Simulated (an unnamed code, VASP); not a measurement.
# CaTa: VASP beside the unnamed code

```
Ca Ta
1.0
     3.65664    0.00000    0.00000
     0.00000    3.65664    0.00000
     0.00000    0.00000    3.65664
Ca Ta
1 1
Cartesian
  0.0000 0.0000 0.0000
  1.8283 1.8283 1.8283
```

Alike in both runs: functional PBE; k mesh 16 × 16 × 16; occupations gaussian, width 0.1 eV; no spin polarisation.

The unnamed code relaxed the structure, and its values are those at the end. VASP's run is a single point on that final structure, the one shown.

|  | VASP | unnamed code |
| --- | --- | --- |
| version | VASP 6.6.1 | unnamed code |
| potentials or method | VASP PAW PBE potentials, release 64 (Ca_sv, Ta_pv) | scalar-relativistic, plane waves, PAW |
| plane-wave cutoff (eV) | 520 | 420 |
| valence electrons in the cell | 21 | 23 |

```csv
,VASP,unnamed code,unnamed code less VASP
gap on the k mesh at the Fermi level (eV),none,none,-
pressure (GPa),0.1,0.0,-0.08
```

A gap of «none» marks a metal or a gap that the smearing closes. With one functional, cell and mesh, what is left measures potentials, basis and numerics. VASP's potentials hold 21 valence electrons a cell and the unnamed code's 23, so a difference there can come from the potentials and not from the codes.

Spin-orbit coupling is off throughout.

Time and hardware:

- unnamed code: 9.5 s of wall time on 1 thread of an AMD EPYC 9B45 (Zen 5), started by `dft run input.yaml --threads 1 --pin off --max-ram 2560MiB --backend cpu --events-out ev --progress --plain --runs-dir out`.

Each time is that of a single run on a host shared with other jobs, which can slow it. The unnamed code's time covers its whole relaxation, of 4 steps. The unnamed code was a development build.
